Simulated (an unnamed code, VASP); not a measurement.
# PbS in VASP and in the unnamed code

```
Pb S
1.0
     5.09509    0.00000    0.00000
    -2.54755    4.41248    0.00000
     0.00000    0.00000    6.11469
Pb S
2 2
Direct
  0.33333 0.66667 0.25000
  0.66667 0.33333 0.75000
  0.66667 0.33333 0.25000
  0.33333 0.66667 0.75000
```

Alike in both runs: task single point; functional r2SCAN; k mesh 6 × 6 × 4; no spin polarisation.

|  | VASP | unnamed code |
| --- | --- | --- |
| version | VASP 6.6.1 | unnamed code |
| potentials or method | VASP PAW PBE potentials, release 64 (Pb_d, S) | plane waves, PAW |
| plane-wave cutoff (eV) | 520 | 500 |
| occupations | gaussian, width 0.01 eV | fixed |
| valence electrons in the cell | 40 | 40 |

VASP gave:

* gap on the k mesh at the Fermi level (eV): 1.80
* pressure (GPa): -2.3
* traceless stress, the component that is largest in VASP (GPa): -0.14

Task: Which values does the unnamed code return?

Result: gap on the k mesh at the Fermi level (eV): 1.79; pressure (GPa): -2.3; traceless stress, the component that is largest in VASP (GPa): -0.13.

VASP's potentials were made for PBE, not for r2SCAN.

Neither program's run includes spin-orbit coupling.

How long it took:

|  | VASP | unnamed code |
| --- | --- | --- |
| wall time | not given | 5.4 s |
| run on | 1 core | 2 threads |
| processor | Intel Xeon 8259CL | Arm Neoverse V1 |
| launch command | `mpirun -np 1 vasp_std > vasp.out` | `dft run input.yaml --threads 2 --pin off --max-ram 2764MiB --backend cpu --events-out ev --progress --plain --runs-dir out` |

Each time is that of a single run on a shared host, so it is rough. A run may also have computed things that aren't shown. The unnamed code was a development build. These times show the scale of the cost.
